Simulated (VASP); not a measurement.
# Cu (I4mm) in VASP: notebook

Cu is run at these levels: PBE; tasks: single point.

Program: VASP 6.6.1. These are calculated values, not measurements. Logs are shortened: lines on timing, memory, paths and dates and some standing lists are left out, and cuts for length are marked.

## Step 1: The cell of the first run

Symmetry: I4mm, No. 107, tetragonal system. Conventional cell: a = 5.112 Å, b = 5.112 Å, c = 7.230 Å, α = 90.00°, β = 90.00°, γ = 90.00°. Cu (site symmetry 4mm) has 12 Cu at 2.24 to 2.92 Å within 3.0 Å. Within 3.0 Å of Cu (site symmetry m) lie 12 Cu at 2.24 to 2.92 Å. Within 3.4 Å of Cu (site symmetry 2mm) lie 12 Cu at 2.56 to 2.60 Å. Cu (site symmetry 4mm) has 13 Cu at 2.56 to 3.13 Å within 3.4 Å.

## Step 2: Single point, PBE (atom 1 (Cu) moved +0.480 Å towards its neighbour atom 8 (Cu) at 3.615 Å)

INCAR

```
PREC = Accurate ; ENCUT = 520
EDIFF = 1E-6 ; ISMEAR = 0
SIGMA = 0.15 ; LREAL = False
LASPH = True ; NELM = 100
ALGO = Fast ; ISIF = 2
LWAVE = False ; LCHARG = True
GGA = PE ; LELF = True
LVHAR = True ; NBANDS = 54
```

KPOINTS

```
regular mesh
0
Gamma
  12 12 12
```

POSCAR

```
Cu
1.0
   -3.6150000000      3.6150000000      0.0000000000
   -3.6150000000      0.0000000000      3.6150000000
    0.0000000000      3.6150000000      3.6150000000
Cu
8
Direct
   -0.0663900415     -0.0663900415      0.0663900415
    0.5000000000      0.0000000000      0.0000000000
    0.0000000000      0.5000000000      0.0000000000
    0.0000000000      0.0000000000      0.5000000000
    0.5000000000      0.5000000000      0.0000000000
    0.5000000000      0.0000000000      0.5000000000
    0.0000000000      0.5000000000      0.5000000000
    0.5000000000      0.5000000000      0.5000000000
```

Potentials or basis: VASP PAW PBE potentials, release 64 (Cu).

Run with:

```sh
$ cat potpaw_PBE.64/Cu/POTCAR > POTCAR
$ mpirun -np 1 vasp_std > vasp.out
```

OUTCAR:

```text
PREC = Accurate
   ENCUT = 520
   EDIFF = 1E-6
   ISMEAR = 0
   LREAL = False
   LASPH = True
   NELM = 100
   ISIF = 2
   GGA = PE

 ion  position               nearest neighbor table
   1  0.934  0.934  0.066-   2 2.24   3 2.24   6 2.24   7 2.24   5 2.60   5 2.60   4 2.60   4 2.60

   2  0.500  0.000  0.000-   1 2.24   5 2.56   6 2.56   4 2.56   6 2.56   8 2.56   3 2.56   5 2.56
                             8 2.56   3 2.56   4 2.56
   3  0.000  0.500  0.000-   1 2.24   5 2.56   7 2.56   4 2.56   7 2.56   8 2.56   2 2.56   4 2.56
                             2 2.56   5 2.56   8 2.56
   4  0.000  0.000  0.500-   6 2.56   7 2.56   2 2.56   3 2.56   3 2.56   7 2.56   8 2.56   2 2.56
                             6 2.56   8 2.56   1 2.60   1 2.60
   5  0.500  0.500  0.000-   2 2.56   3 2.56   8 2.56   6 2.56   7 2.56   8 2.56   2 2.56   6 2.56
                             3 2.56   7 2.56   1 2.60   1 2.60
   6  0.500  0.000  0.500-   1 2.24   2 2.56   4 2.56   8 2.56   2 2.56   5 2.56   5 2.56   7 2.56
                             8 2.56   4 2.56   7 2.56
   7  0.000  0.500  0.500-   1 2.24   3 2.56   4 2.56   8 2.56   3 2.56   5 2.56   4 2.56   6 2.56
                             5 2.56   6 2.56   8 2.56
   8  0.500  0.500  0.500-   5 2.56   6 2.56   7 2.56   2 2.56   3 2.56   5 2.56   2 2.56   4 2.56
                             6 2.56   3 2.56   4 2.56   7 2.56

  LATTYP: Found a face centered cubic cell.
 ALAT       =     7.2300000000

  Lattice vectors:

 A1 = (  -3.6150000000,   3.6150000000,   0.0000000000)
 A2 = (  -3.6150000000,   0.0000000000,   3.6150000000)
 A3 = (   0.0000000000,   3.6150000000,   3.6150000000)

Analysis of symmetry for initial positions (statically):
=====================================================================
 Subroutine PRICEL returns:
 Original cell was already a primitive cell.

 Routine SETGRP: Setting up the symmetry group for a
 face centered cubic supercell.

 Subroutine GETGRP returns: Found  8 space group operations
 (whereof  8 operations were pure point group operations)
 out of a pool of 48 trial point group operations.

The static configuration has the point symmetry C_4v.

Analysis of symmetry for dynamics (positions and initial velocities):
=====================================================================
 Subroutine PRICEL returns:
 Original cell was already a primitive cell.

 Routine SETGRP: Setting up the symmetry group for a
 face centered cubic supercell.

 Subroutine GETGRP returns: Found  8 space group operations
 (whereof  8 operations were pure point group operations)
 out of a pool of 48 trial point group operations.

The dynamic configuration has the point symmetry C_4v.

 Subroutine INISYM returns: Found  8 space group operations
 (whereof  8 operations are pure point group operations),
 and found     1 'primitive' translations

----------------------------------------------------------------------------------------

                                     Primitive cell

  volume of cell :      94.4833

  direct lattice vectors                    reciprocal lattice vectors
    -3.615000000  3.615000000  0.000000000    -0.138312586  0.138312586 -0.138312586
    -3.615000000  0.000000000  3.615000000    -0.138312586 -0.138312586  0.138312586
     0.000000000  3.615000000  3.615000000     0.138312586  0.138312586  0.138312586

  length of vectors
     5.112382028  5.112382028  5.112382028     0.239564427  0.239564427  0.239564427

  position of ions in fractional coordinates (direct lattice)
     0.933609958  0.933609958  0.066390042
     0.500000000  0.000000000  0.000000000
     0.000000000  0.500000000  0.000000000
     0.000000000  0.000000000  0.500000000
     0.500000000  0.500000000  0.000000000
     0.500000000  0.000000000  0.500000000
     0.000000000  0.500000000  0.500000000
     0.500000000  0.500000000  0.500000000

  ion indices of the primitive-cell ions
   primitive index   ion index
                 1           1
                 2           2
                 3           3
                 4           4
                 5           5
                 6           6
                 7           7
                 8           8

----------------------------------------------------------------------------------------

 KPOINTS: regular mesh

Automatic generation of k-mesh.
 Grid dimensions read from file:
 generate k-points for:   12   12   12

 Generating k-lattice:

  Cartesian coordinates                     Fractional coordinates (reciprocal lattice)
    -0.011526049  0.011526049 -0.011526049     0.083333333  0.000000000  0.000000000
    -0.011526049 -0.011526049  0.011526049     0.000000000  0.083333333  0.000000000
     0.011526049  0.011526049  0.011526049     0.000000000  0.000000000  0.083333333

  Length of vectors
     0.019963702  0.019963702  0.019963702

  Shift w.r.t. Gamma in fractional coordinates (k-lattice)
     0.000000000  0.000000000  0.000000000

 Subroutine IBZKPT returns following result:
 ===========================================

 Found    163 irreducible k-points:

 Following reciprocal coordinates:
            Coordinates               Weight
  0.000000  0.000000  0.000000      1.000000
  0.083333  0.000000  0.000000      8.000000
  0.166667  0.000000  0.000000      8.000000
  0.250000  0.000000  0.000000      8.000000
  0.333333  0.000000  0.000000      8.000000
  0.416667  0.000000  0.000000      8.000000
[... 16 lines left out ...]
  0.000000 -0.333333  0.083333     16.000000
 -0.250000  0.083333  0.000000      8.000000
 [... further k-points ...]
   k-points           NKPTS =    163   k-points in BZ     NKDIM =    163   number of bands    NBANDS=     54
   number of dos      NEDOS =    301   number of ions     NIONS =      8
   total plane-waves  NPLWV =  64000
   dimension x,y,z NGX =    40 NGY =   40 NGZ =   40
   dimension x,y,z NGXF=    80 NGYF=   80 NGZF=   80
   ions per type =               8
   NGX,Y,Z   is equivalent  to a cutoff of  13.01, 13.01, 13.01 a.u.
   NGXF,Y,Z  is equivalent  to a cutoff of  26.01, 26.01, 26.01 a.u.
 SYSTEM =  unknown system
   PREC   = accura    normal or accurate (medium, high low for compatibility)
   ISTART =      0    job   : 0-new  1-cont  2-samecut
   ICHARG =      2    charge: 1-file 2-atom 10-const
   ISPIN  =      1    spin polarized calculation?
   LNONCOLLINEAR =      F non collinear calculations
   LSORBIT =      F    spin-orbit coupling
   LASPH  =      T    aspherical Exc in radial PAW
   ENCUT  =  520.0 eV  38.22 Ry    6.18 a.u.   9.51  9.51  9.51*2*pi/ulx,y,z
   NELM   =    100;   NELMIN=  2; NELMDL= -5     # of ELM steps
   EDIFF  = 0.1E-05   stopping-criterion for ELM
   LREAL  =      F    real-space projection
   EDIFFG = 0.1E-04   stopping-criterion for IOM
   NSW    =      0    number of steps for IOM
   IBRION =     -1    ionic relax: 0-MD 1-quasi-New 2-CG
   NFREE  =      0    steps in history (QN), initial steepest desc. (CG)
   ISIF   =      2    stress and relaxation
   ISYM   =      2    0-nonsym 1-usesym 2-fastsym
   POTIM  = 0.5000    time-step for ionic-motion
   TEBEG  =    0.0;   TEEND  =   0.0 temperature during run
   PSTRESS=    0.0 pullay stress
   NELECT =      88.0000    total number of electrons
   NUPDOWN=      -1.0000    fix difference up-down
   EMIN   =  10.00;   EMAX   =-10.00  energy-range for DOS
   EFERMI =   0.00;   METHOD = LEGACY
   ISMEAR =     0;   SIGMA  =   0.15  broadening in eV -4-tet -1-fermi 0-gaus
   EFERMI_NEDOS =   21; number of points for ismear=-14 and -15
   IALGO  =     68    algorithm
   IMIX   =      4    mixing-type and parameters
     AMIX     =   0.40;   BMIX     =  1.00
     AMIX_MAG =   1.60;   BMIX_MAG =  1.00
  volume/ion in A,a.u.               =      11.81        79.70
  Fermi-wavevector in a.u.,A,eV,Ry     =   1.598763  3.021224 34.777078  2.556043
  Thomas-Fermi vector in A             =   2.696162
   LORBIT       =      0    0 simple, 1 ext, 2 COOP (PROOUT), +10 PAW based schemes
   GGA     = PE    functional components
   LHFCALC =     F    Hartree Fock is set to
   AEXX    =    0.0000 exact exchange contribution
   IVDW    =     0    specifies the selected vdW correction
   LEPSILON=     F    determine dielectric tensor
   LRPA    =     F    only Hartree local field effects (RPA)
 non-spin polarized calculation
 RMM-DIIS sequential band-by-band and
 Gauss-broadening in eV      SIGMA  =   0.15
  energy-cutoff  :      520.00
  volume of cell :       94.48
 maximum number of plane-waves:      2637
 NGX is ok and might be reduce to    40

 number of electron      88.0000007 magnetization

 Free energy of the ion-electron system (eV)
  ---------------------------------------------------
  ext. energy  EPLUGINS =         0.00000000
  ---------------------------------------------------
  free energy    TOTEN  =       -28.95897466 eV

  energy without entropy =      -28.93711574  energy(sigma->0) =      -28.94804520

 E-fermi :   7.6094     XC(G=0): -12.7027

 val. band max:        7.5971078330   @ k =   0.4167   0.0833   0.0000
 cond. band min:       7.6196898715   @ k =   0.0000  -0.4167   0.2500
 fundamental gap:      0.0225820386
 Fermi energy:         7.6093673176

 k-point     1 :       0.0000    0.0000    0.0000
  band No.  band energies     occupation
      1      -1.7803      2.00000
      2       2.4435      2.00000
      3       2.4479      2.00000
      4       2.4479      2.00000
      5       2.4720      2.00000
      6       2.5925      2.00000
[... 46 lines left out ...]
     53      14.3282      0.00000
     54      14.7315      0.00000

 k-point     2 :       0.0833    0.0000    0.0000
  band No.  band energies     occupation
      1      -1.7173      2.00000
      2       2.4147      2.00000
      3       2.4707      2.00000
      4       2.4781      2.00000
      5       2.4882      2.00000
      6       2.6181      2.00000
[... 46 lines left out ...]
     53      14.5427      0.00000
     54      14.9336      0.00000
[... 1195 lines left out ...]
     53      16.5593      0.00000
     54      16.7935      0.00000

 k-point    24 :      -0.2500    0.0833    0.0000
  band No.  band energies     occupation
      1      -1.0375      2.00000
      2       1.9217      2.00000
      3       2.5630      2.00000
      4       2.7296      2.00000
      5       2.8279      2.00000
      6       2.8625      2.00000
[... 46 lines left out ...]
     53      15.4083      0.00000
     54      16.3165      0.00000

 [... further k-points ...]
[... 5 lines left out ...]
  --------------------------------------------------------------------------------------
  -------------------------------------------------------------------------------------
  Total        3.7258162      4.4971985      4.4971985     -0.0000000      0.0000000      0.0000000
  in kB       63.1796338     76.2601652     76.2601652     -0.0000000      0.0000000      0.0000000
  external PRESSURE =      71.8999880 kB  Pullay stress =       0.0000000 kB

 VOLUME and BASIS-vectors are now :
 -----------------------------------------------------------------------------
  energy-cutoff  :      520.00
  volume of cell :       94.48
      direct lattice vectors                 reciprocal lattice vectors
    -3.615000000  3.615000000  0.000000000    -0.138312586  0.138312586 -0.138312586
    -3.615000000  0.000000000  3.615000000    -0.138312586 -0.138312586  0.138312586
     0.000000000  3.615000000  3.615000000     0.138312586  0.138312586  0.138312586

 POSITION                                       TOTAL-FORCE (eV/Angst)
 -----------------------------------------------------------------------------------
     -6.75000      3.61500      3.61500        -3.902826      0.000000     -0.000000
     -1.80750      1.80750      0.00000         0.977995     -1.296103     -0.000000
     -1.80750      0.00000      1.80750         0.977995      0.000000     -1.296103
      0.00000      1.80750      1.80750        -0.002550      0.000000     -0.000000
     -3.61500      1.80750      1.80750        -0.002550      0.000000     -0.000000
     -1.80750      3.61500      1.80750         0.977995      0.000000      1.296103
     -1.80750      1.80750      3.61500         0.977995      1.296103     -0.000000
     -3.61500      3.61500      3.61500        -0.004057      0.000000     -0.000000
 -----------------------------------------------------------------------------------
    total drift:                               -0.000095      0.000002      0.000002

  FREE ENERGIE OF THE ION-ELECTRON SYSTEM (eV)
  ---------------------------------------------------
  free  energy   TOTEN  =       -28.9589746560 eV

  energy  without entropy=      -28.9371157367  energy(sigma->0) =      -28.94804520
```

Run time: 15 min. Hardware: 1 thread of AMD EPYC 9R45 (Zen 5), shared host; peak memory 0.62 GiB.

Results:

* Free energy: -28.9590 eV
* Pressure: 7.2 GPa
* Largest force: 3.903 eV/Å
* Band gap on the k mesh: zero (bands 44 and 45 overlap by 1.57 eV)

Forces on the atoms (eV/Å):
```
Cu  -3.903  0.000  0.000
Cu   0.978 -1.296  0.000
Cu   0.978  0.000 -1.296
Cu  -0.003  0.000  0.000
Cu  -0.003  0.000  0.000
Cu   0.978  0.000  1.296
Cu   0.978  1.296  0.000
Cu  -0.004  0.000  0.000
```

Caveat: the cell differs from its parent crystal (atom 1 (Cu) moved +0.480 Å towards its neighbour atom 8 (Cu) at 3.615 Å); the cell stands under pressure; forces of over 1 eV/Å act on the atoms, so gaps and moduli don't describe the material at rest.

## Step 3: Single point, PBE (atom 1 (Cu) moved -0.360 Å towards its neighbour atom 8 (Cu) at 3.615 Å)

INCAR

```
PREC = Accurate
ENCUT = 520
EDIFF = 1E-6
ISMEAR = 0
SIGMA = 0.15
LREAL = False
LASPH = True
NELM = 60
ALGO = Fast
ISIF = 2
LWAVE = False
LCHARG = False
GGA = PE
NBANDS = 54
```

KPOINTS

```
Automatic mesh
0
Gamma
  12 12 12
```

POSCAR, as its differences from that of step 2:

```diff
@@ -8,3 +8,3 @@
 Direct
-   -0.0663900415     -0.0663900415      0.0663900415
+    0.0497925311      0.0497925311     -0.0497925311
     0.5000000000      0.0000000000      0.0000000000
```

Potentials or basis: VASP PAW PBE potentials, release 64 (Cu).

Run with:

```sh
$ cat potpaw_PBE.64/Cu/POTCAR > POTCAR
$ mpirun -np 1 vasp_std > vasp.out
```

It took 14 min on 1 thread of AMD EPYC 9R45 (Zen 5), shared host; peak memory 0.61 GiB.

The run converged. Its results:

```yaml
Free_energy: -29.3571 eV
Pressure: 5.1 GPa
Largest_force: 2.758 eV/Å
Band_gap_on_the_k_mesh: zero (bands 44 and 45 overlap by 1.69 eV)
```

Forces in eV/Å, atoms in the order of the input:
```
Cu   2.758  0.000  0.000
Cu  -0.693  0.848  0.000
Cu  -0.693  0.000  0.848
Cu   0.004  0.000  0.000
Cu   0.004  0.000  0.000
Cu  -0.693  0.000 -0.848
Cu  -0.693 -0.848  0.000
Cu   0.005  0.000  0.000
```

Stress tensor (GPa, compression positive):
```
4.77 0.00 0.00
0.00 5.22 0.00
0.00 0.00 5.22
```

Levels at points of the mesh, in eV from the Fermi level:
```tsv
k point	band 41	band 42	band 43	band 44	band 45	band 46	band 47	band 48
(0.00, 0.00, 0.00)	-1.51	-1.03	-0.86	-0.85	-0.85	1.48	1.48	1.73
(0.50, 0.00, 0.00)	-1.60	-1.58	0.70	0.84	0.86	0.95	1.03	1.16
(0.50, 0.50, 0.00)	-1.55	-1.54	-0.35	-0.35	-0.34	-0.34	5.87	5.87
(0.00, 0.50, 0.50)	-1.51	-1.50	-0.50	-0.34	-0.30	-0.18	6.00	6.18
```

Caveat: the cell differs from its parent crystal (atom 1 (Cu) moved -0.360 Å towards its neighbour atom 8 (Cu) at 3.615 Å); the cell stands under pressure; forces of over 1 eV/Å act on the atoms, so gaps and moduli don't describe the material at rest.

(Part 1 of 2 ends here.)

The gap in the log of VASP goes by the Fermi energy; the results here count the filled bands.